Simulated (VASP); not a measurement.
# MgO (Fm-3m) in VASP: a series of runs

MgO is run at these levels: r2SCAN; tasks: single point.

Everything below comes from runs of VASP 6.6.1. Logs are shortened: lines on timing, memory, paths and dates and some standing lists are left out, and cuts for length are marked.

## 1. The cell of the first run

It takes space group Fm-3m (No. 225, cubic). Conventional cell: a = 4.261 Å, b = 4.261 Å, c = 4.261 Å, α = 90.00°, β = 90.00°, γ = 90.00°. Mg (site symmetry m-3m) has 6 O at 2.13 Å within 2.8 Å. Within 2.8 Å of O (site symmetry m-3m) lie 6 Mg at 2.13 Å.

## 2. Single point, r2SCAN

POSCAR reads:

```
MgO
1.0
    0.0000000000      2.1305000000      2.1305000000
    2.1305000000      0.0000000000      2.1305000000
    2.1305000000      2.1305000000      0.0000000000
Mg O
1 1
Direct
    0.0000000000      0.0000000000      0.0000000000
    0.5000000000      0.5000000000      0.5000000000
```

INCAR.step1 reads:

```
SYSTEM = MgO
PREC = Accurate ; ENCUT = 660
ISMEAR = -1 ; SIGMA = 0.1
LREAL = .False. ; LASPH = .True.
NELM = 120 ; NBANDS = 11
GGA = PE ; ALGO = Normal
EDIFF = 1E-5 ; LWAVE = .True.
LCHARG = .False. ; GGA_COMPAT = .False.
```

INCAR.step2 reads:

```
SYSTEM = MgO
PREC = Accurate ; ENCUT = 660
EDIFF = 1E-6 ; ISMEAR = -1
SIGMA = 0.1 ; LREAL = .False.
LASPH = .True. ; NELM = 120
ALGO = Normal ; ISIF = 2
LWAVE = .False. ; LCHARG = .False.
METAGGA = R2SCAN ; LMIXTAU = .True.
NBANDS = 11 ; ISTART = 1
GGA_COMPAT = .False.
```

KPOINTS reads:

```
Automatic mesh
0
Gamma
  9 9 9
  0 0 0
```

Potentials or basis: VASP PAW PBE potentials, release 64 (Mg, O).

Run with:

```
> cat potpaw_PBE.64/Mg/POTCAR potpaw_PBE.64/O/POTCAR > POTCAR
> cp INCAR.step1 INCAR
> mpirun -np 1 vasp_std > vasp.out
> cp INCAR.step2 INCAR
> mpirun -np 1 vasp_std > vasp.out
```

OUTCAR:

```text
SYSTEM = MgO
   PREC = Accurate
   ENCUT = 660
   EDIFF = 1E-6
   ISMEAR = -1
   LREAL = .False.
   LASPH = .True.
   NELM = 120
   ISIF = 2
   METAGGA = R2SCAN
   ISTART = 1

 ion  position               nearest neighbor table
   1  0.000  0.000  0.000-   2 2.13   2 2.13   2 2.13   2 2.13   2 2.13   2 2.13
   2  0.500  0.500  0.500-   1 2.13   1 2.13   1 2.13   1 2.13   1 2.13   1 2.13

  LATTYP: Found a face centered cubic cell.
 ALAT       =     4.2610000000

  Lattice vectors:

 A1 = (   0.0000000000,   2.1305000000,   2.1305000000)
 A2 = (   2.1305000000,   0.0000000000,   2.1305000000)
 A3 = (   2.1305000000,   2.1305000000,   0.0000000000)

Analysis of symmetry for initial positions (statically):
=====================================================================
 Subroutine PRICEL returns:
 Original cell was already a primitive cell.

 Routine SETGRP: Setting up the symmetry group for a
 face centered cubic supercell.

 Subroutine GETGRP returns: Found 48 space group operations
 (whereof 48 operations were pure point group operations)
 out of a pool of 48 trial point group operations.

The static configuration has the point symmetry O_h .

Analysis of symmetry for dynamics (positions and initial velocities):
=====================================================================
 Subroutine PRICEL returns:
 Original cell was already a primitive cell.

 Routine SETGRP: Setting up the symmetry group for a
 face centered cubic supercell.

 Subroutine GETGRP returns: Found 48 space group operations
 (whereof 48 operations were pure point group operations)
 out of a pool of 48 trial point group operations.

The dynamic configuration has the point symmetry O_h .

 Subroutine INISYM returns: Found 48 space group operations
 (whereof 48 operations are pure point group operations),
 and found     1 'primitive' translations

----------------------------------------------------------------------------------------

                                     Primitive cell

  volume of cell :      19.3408

  direct lattice vectors                    reciprocal lattice vectors
     0.000000000  2.130500000  2.130500000    -0.234686693  0.234686693  0.234686693
     2.130500000  0.000000000  2.130500000     0.234686693 -0.234686693  0.234686693
     2.130500000  2.130500000  0.000000000     0.234686693  0.234686693 -0.234686693

  length of vectors
     3.012981995  3.012981995  3.012981995     0.406489277  0.406489277  0.406489277

  position of ions in fractional coordinates (direct lattice)
     0.000000000  0.000000000  0.000000000
     0.500000000  0.500000000  0.500000000

  ion indices of the primitive-cell ions
   primitive index   ion index
                 1           1
                 2           2

----------------------------------------------------------------------------------------

 KPOINTS: Automatic mesh

Automatic generation of k-mesh.
 Grid dimensions read from file:
 generate k-points for:    9    9    9

 Generating k-lattice:

  Cartesian coordinates                     Fractional coordinates (reciprocal lattice)
    -0.026076299  0.026076299  0.026076299     0.111111111  0.000000000  0.000000000
     0.026076299 -0.026076299  0.026076299     0.000000000  0.111111111  0.000000000
     0.026076299  0.026076299 -0.026076299     0.000000000  0.000000000  0.111111111

  Length of vectors
     0.045165475  0.045165475  0.045165475

  Shift w.r.t. Gamma in fractional coordinates (k-lattice)
     0.000000000  0.000000000  0.000000000

 Subroutine IBZKPT returns following result:
 ===========================================

 Found     35 irreducible k-points:

 Following reciprocal coordinates:
            Coordinates               Weight
  0.000000  0.000000  0.000000      1.000000
  0.111111  0.000000  0.000000      8.000000
  0.222222  0.000000  0.000000      8.000000
  0.333333  0.000000  0.000000      8.000000
  0.444444  0.000000  0.000000      8.000000
  0.111111  0.111111  0.000000      6.000000
[... 16 lines left out ...]
 -0.333333  0.333333  0.000000     12.000000
  0.444444  0.444444  0.000000      6.000000
 [... further k-points ...]
   k-points           NKPTS =     35   k-points in BZ     NKDIM =     35   number of bands    NBANDS=     11
   number of dos      NEDOS =    301   number of ions     NIONS =      2
   total plane-waves  NPLWV =  21952
   dimension x,y,z NGX =    28 NGY =   28 NGZ =   28
   dimension x,y,z NGXF=    56 NGYF=   56 NGZF=   56
   ions per type =               1   1
   NGX,Y,Z   is equivalent  to a cutoff of  15.45, 15.45, 15.45 a.u.
   NGXF,Y,Z  is equivalent  to a cutoff of  30.90, 30.90, 30.90 a.u.
 SYSTEM =  MgO
   PREC   = accura    normal or accurate (medium, high low for compatibility)
   ISTART =      1    job   : 0-new  1-cont  2-samecut
   ICHARG =      0    charge: 1-file 2-atom 10-const
   ISPIN  =      1    spin polarized calculation?
   LNONCOLLINEAR =      F non collinear calculations
   LSORBIT =      F    spin-orbit coupling
   LASPH  =      T    aspherical Exc in radial PAW
   ENCUT  =  660.0 eV  48.51 Ry    6.96 a.u.   6.31  6.31  6.31*2*pi/ulx,y,z
   NELM   =    120;   NELMIN=  2; NELMDL=  0     # of ELM steps
   EDIFF  = 0.1E-05   stopping-criterion for ELM
   LREAL  =      F    real-space projection
   EDIFFG = 0.1E-04   stopping-criterion for IOM
   NSW    =      0    number of steps for IOM
   IBRION =     -1    ionic relax: 0-MD 1-quasi-New 2-CG
   NFREE  =      0    steps in history (QN), initial steepest desc. (CG)
   ISIF   =      2    stress and relaxation
   ISYM   =      2    0-nonsym 1-usesym 2-fastsym
   POTIM  = 0.5000    time-step for ionic-motion
   TEBEG  =    0.0;   TEEND  =   0.0 temperature during run
   PSTRESS=    0.0 pullay stress
   NELECT =       8.0000    total number of electrons
   NUPDOWN=      -1.0000    fix difference up-down
   EMIN   =  10.00;   EMAX   =-10.00  energy-range for DOS
   EFERMI =   0.00;   METHOD = LEGACY
   ISMEAR =    -1;   SIGMA  =   0.10  broadening in eV -4-tet -1-fermi 0-gaus
   EFERMI_NEDOS =   21; number of points for ismear=-14 and -15
   IALGO  =     38    algorithm
   IMIX   =      4    mixing-type and parameters
     AMIX     =   0.40;   BMIX     =  1.00
     AMIX_MAG =   1.60;   BMIX_MAG =  1.00
  volume/ion in A,a.u.               =       9.67        65.26
  Fermi-wavevector in a.u.,A,eV,Ry     =   1.219776  2.305042 20.243464  1.487853
  Thomas-Fermi vector in A             =   2.355016
   LORBIT       =      0    0 simple, 1 ext, 2 COOP (PROOUT), +10 PAW based schemes
   METAGGA = R2SCAN    functional components
   LHFCALC =     F    Hartree Fock is set to
   AEXX    =    0.0000 exact exchange contribution
   IVDW    =     0    specifies the selected vdW correction
   LEPSILON=     F    determine dielectric tensor
   LRPA    =     F    only Hartree local field effects (RPA)
 non-spin polarized calculation
  energy-cutoff  :      660.00
  volume of cell :       19.34
 maximum number of plane-waves:       759
 NGX is ok and might be reduce to    28

 number of electron       8.0000001 magnetization

 Free energy of the ion-electron system (eV)
  ---------------------------------------------------
  ext. energy  EPLUGINS =         0.00000000
  ---------------------------------------------------
  free energy    TOTEN  =       -16.14753194 eV

  energy without entropy =      -16.14753194  energy(sigma->0) =      -16.14753194

 E-fermi :   4.5668     XC(G=0): -11.4154

 val. band max:        2.5239474611   @ k =   0.0000   0.0000   0.0000
 cond. band min:       7.7885421309   @ k =   0.0000   0.0000   0.0000
 fundamental gap:      5.2645946698
 Fermi energy:         4.5668326440

 k-point     1 :       0.0000    0.0000    0.0000
  band No.  band energies     occupation
      1     -15.5016      2.00000
      2       2.5239      2.00000
      3       2.5239      2.00000
      4       2.5239      2.00000
      5       7.7885      0.00000
      6      19.1573      0.00000
      7      19.1573      0.00000
      8      19.1573      0.00000
      9      23.2052      0.00000
     10      24.9355      0.00000
     11      24.9355      0.00000

 k-point     2 :       0.1111    0.0000    0.0000
  band No.  band energies     occupation
      1     -15.3819      2.00000
      2       1.7793      2.00000
      3       2.4440      2.00000
      4       2.4440      2.00000
      5       8.5277      0.00000
      6      17.7313      0.00000
      7      19.4472      0.00000
      8      19.4472      0.00000
      9      24.0531      0.00000
     10      24.0531      0.00000
     11      25.0676      0.00000

 k-point     3 :       0.2222    0.0000    0.0000
  band No.  band energies     occupation
      1     -15.0621      2.00000
      2       0.3248      2.00000
      3       2.2491      2.00000
      4       2.2491      2.00000
      5       9.8820      0.00000
      6      16.1630      0.00000
      7      19.9365      0.00000
      8      19.9365      0.00000
      9      23.4488      0.00000
     10      23.4488      0.00000
     11      25.5806      0.00000

 k-point     4 :       0.3333    0.0000    0.0000
  band No.  band energies     occupation
      1     -14.6640      2.00000
      2      -1.0229      2.00000
      3       2.0387      2.00000
      4       2.0387      2.00000
      5      10.8164      0.00000
      6      15.6480      0.00000
      7      19.8746      0.00000
      8      19.8746      0.00000
      9      24.3479      0.00000
     10      24.3479      0.00000
     11      24.8736      0.00000
[... 239 lines left out ...]
 k-point    22 :      -0.4444    0.3333    0.0000
  band No.  band energies     occupation
      1     -14.1148      2.00000
      2      -1.0324      2.00000
      3       0.2584      2.00000
      4       1.3889      2.00000
      5      13.2631      0.00000
      6      14.7022      0.00000
      7      16.0424      0.00000
      8      21.4923      0.00000
      9      21.6636      0.00000
     10      29.0288      0.00000
     11      30.3615      0.00000

 k-point    23 :      -0.3333    0.3333    0.0000
  band No.  band energies     occupation
      1     -14.1285      2.00000
      2      -0.5828      2.00000
      3      -0.4358      2.00000
      4       1.5469      2.00000
      5      13.5725      0.00000
      6      15.5330      0.00000
      7      15.7821      0.00000
      8      21.0948      0.00000
      9      22.1152      0.00000
     10      26.6173      0.00000
     11      31.0224      0.00000

 k-point    24 :       0.4444    0.4444    0.0000
  band No.  band energies     occupation
      1     -14.1440      2.00000
      2      -1.3651      2.00000
      3       1.2323      2.00000
      4       1.2323      2.00000
      5      12.6116      0.00000
      6      13.1716      0.00000
      7      16.4403      0.00000
      8      22.2552      0.00000
      9      22.2552      0.00000
     10      28.7402      0.00000
     11      29.9813      0.00000

 [... further k-points ...]

------------------------ aborting loop because EDIFF is reached ----------------------------------------

  FORCE on cell =-STRESS in cart. coord.  units (eV):
  Direction    XX          YY          ZZ          XY          YZ          ZX
  --------------------------------------------------------------------------------------
  -------------------------------------------------------------------------------------
  Total       -0.9126331     -0.9126331     -0.9126331     -0.0000000      0.0000000      0.0000000
  in kB      -75.6018083    -75.6018083    -75.6018083     -0.0000000      0.0000000      0.0000000
  external PRESSURE =     -75.6018083 kB  Pullay stress =       0.0000000 kB

 VOLUME and BASIS-vectors are now :
 -----------------------------------------------------------------------------
  energy-cutoff  :      660.00
  volume of cell :       19.34
      direct lattice vectors                 reciprocal lattice vectors
     0.000000000  2.130500000  2.130500000    -0.234686693  0.234686693  0.234686693
     2.130500000  0.000000000  2.130500000     0.234686693 -0.234686693  0.234686693
     2.130500000  2.130500000  0.000000000     0.234686693  0.234686693 -0.234686693

 POSITION                                       TOTAL-FORCE (eV/Angst)
 -----------------------------------------------------------------------------------
      0.00000      0.00000      0.00000         0.000000     -0.000000     -0.000000
      2.13050      2.13050      2.13050        -0.000000      0.000000      0.000000
 -----------------------------------------------------------------------------------
    total drift:                                0.000000      0.000000      0.000000

  FREE ENERGIE OF THE ION-ELECTRON SYSTEM (eV)
  ---------------------------------------------------
  free  energy   TOTEN  =       -16.1475319449 eV

  energy  without entropy=      -16.1475319447  energy(sigma->0) =      -16.14753194
```

Wall time 39 s (1 thread of Intel Xeon 8481C, shared host); peak memory 0.17 GiB.

Results:

```
Free energy            : -16.1475 eV
Pressure               : -7.6 GPa
Band gap on the k mesh : 5.26 eV
```

Caveat: the cell stands under tension; the PAW data sets were made with another functional, which shifts forces and pressure a little.

## 3. Single point, r2SCAN

POSCAR is that of step 2.

INCAR.step1 reads:

```
PREC = Accurate ; ENCUT = 660
ISMEAR = -1 ; SIGMA = 0.1
LREAL = F ; LASPH = T
NELM = 120 ; NBANDS = 11
GGA = PE ; ALGO = Normal
EDIFF = 1E-5 ; LWAVE = T
LCHARG = F ; GGA_COMPAT = F
```

INCAR.step2 reads:

```
PREC = Accurate ; ENCUT = 660
EDIFF = 1E-6 ; ISMEAR = -1
SIGMA = 0.1 ; LREAL = F
LASPH = T ; NELM = 120
ALGO = Normal ; ISIF = 2
LWAVE = F ; LCHARG = F
METAGGA = R2SCAN ; LMIXTAU = T
NBANDS = 11 ; ISTART = 1
GGA_COMPAT = F
```

KPOINTS reads:

```
Automatic mesh
0
Gamma
  9 9 9
```

Potentials or basis: VASP PAW PBE potentials, release 64 (Mg, O).

Run with:

```
> cat potpaw_PBE.64/Mg/POTCAR potpaw_PBE.64/O/POTCAR > POTCAR
> cp INCAR.step1 INCAR
> mpirun -np 1 vasp_std > vasp.out
> cp INCAR.step2 INCAR
> mpirun -np 1 vasp_std > vasp.out
```

OUTCAR:

```text
PREC = Accurate
   ENCUT = 660
   EDIFF = 1E-6
   ISMEAR = -1
   LREAL = F
   LASPH = T
   NELM = 120
   ISIF = 2
   METAGGA = R2SCAN
   ISTART = 1

 ion  position               nearest neighbor table
   1  0.000  0.000  0.000-   2 2.13   2 2.13   2 2.13   2 2.13   2 2.13   2 2.13
   2  0.500  0.500  0.500-   1 2.13   1 2.13   1 2.13   1 2.13   1 2.13   1 2.13

  LATTYP: Found a face centered cubic cell.
 ALAT       =     4.2610000000

  Lattice vectors:

[... 524 lines left out ...]

  FORCE on cell =-STRESS in cart. coord.  units (eV):
  Direction    XX          YY          ZZ          XY          YZ          ZX
  --------------------------------------------------------------------------------------
  -------------------------------------------------------------------------------------
  Total       -0.9126331     -0.9126331     -0.9126331     -0.0000000      0.0000000      0.0000000
  in kB      -75.6018083    -75.6018083    -75.6018083     -0.0000000      0.0000000      0.0000000
  external PRESSURE =     -75.6018083 kB  Pullay stress =       0.0000000 kB

 VOLUME and BASIS-vectors are now :
 -----------------------------------------------------------------------------
  energy-cutoff  :      660.00
  volume of cell :       19.34
      direct lattice vectors                 reciprocal lattice vectors
     0.000000000  2.130500000  2.130500000    -0.234686693  0.234686693  0.234686693
     2.130500000  0.000000000  2.130500000     0.234686693 -0.234686693  0.234686693
     2.130500000  2.130500000  0.000000000     0.234686693  0.234686693 -0.234686693

 POSITION                                       TOTAL-FORCE (eV/Angst)
 -----------------------------------------------------------------------------------
      0.00000      0.00000      0.00000         0.000000     -0.000000     -0.000000
      2.13050      2.13050      2.13050        -0.000000      0.000000      0.000000
 -----------------------------------------------------------------------------------
    total drift:                                0.000000      0.000000      0.000000

  FREE ENERGIE OF THE ION-ELECTRON SYSTEM (eV)
  ---------------------------------------------------
  free  energy   TOTEN  =       -16.1475319449 eV

  energy  without entropy=      -16.1475319447  energy(sigma->0) =      -16.14753194
```

OSZICAR.step1:

```text
N       E                     dE             d eps       ncg     rms          rms(c)
DAV:   1     0.210863109429E+02    0.21086E+02   -0.52852E+03   842   0.785E+02
DAV:   2    -0.126284752663E+02   -0.33715E+02   -0.32585E+02   875   0.153E+02
DAV:   3    -0.134683930633E+02   -0.83992E+00   -0.83903E+00   954   0.219E+01
DAV:   4    -0.134703933467E+02   -0.20003E-02   -0.20002E-02   839   0.120E+00
DAV:   5    -0.134703999439E+02   -0.65972E-05   -0.65971E-05   902   0.684E-02    0.718E+00
DAV:   6    -0.119382973435E+02    0.15321E+01   -0.90286E+00   800   0.164E+01    0.229E+00
DAV:   7    -0.119229037827E+02    0.15394E-01   -0.61487E-02   848   0.223E+00    0.135E+00
DAV:   8    -0.119170089340E+02    0.58948E-02   -0.31003E-02   797   0.199E+00    0.250E-01
DAV:   9    -0.119166126835E+02    0.39625E-03   -0.54235E-04   884   0.166E-01    0.146E-01
DAV:  10    -0.119165697836E+02    0.42900E-04   -0.54241E-04   833   0.178E-01    0.800E-03
DAV:  11    -0.119165703901E+02   -0.60642E-06   -0.29916E-06   463   0.147E-02
   1 F= -.11916570E+02 E0= -.11916570E+02  d E =-.953149E-10
```

Wall time 56 s (1 thread of Intel Xeon 8481C, shared host); peak memory 0.17 GiB.

Results:

| Property | Result |
| --- | --- |
| Free energy | -16.1475 eV |
| Pressure | -7.6 GPa |
| Band gap on the k mesh | 5.26 eV |

Caveat: the cell stands under tension; the PAW data sets were made with another functional, which shifts forces and pressure a little. r2SCAN opens gaps a little over a GGA but as a rule still falls short of measured ones.
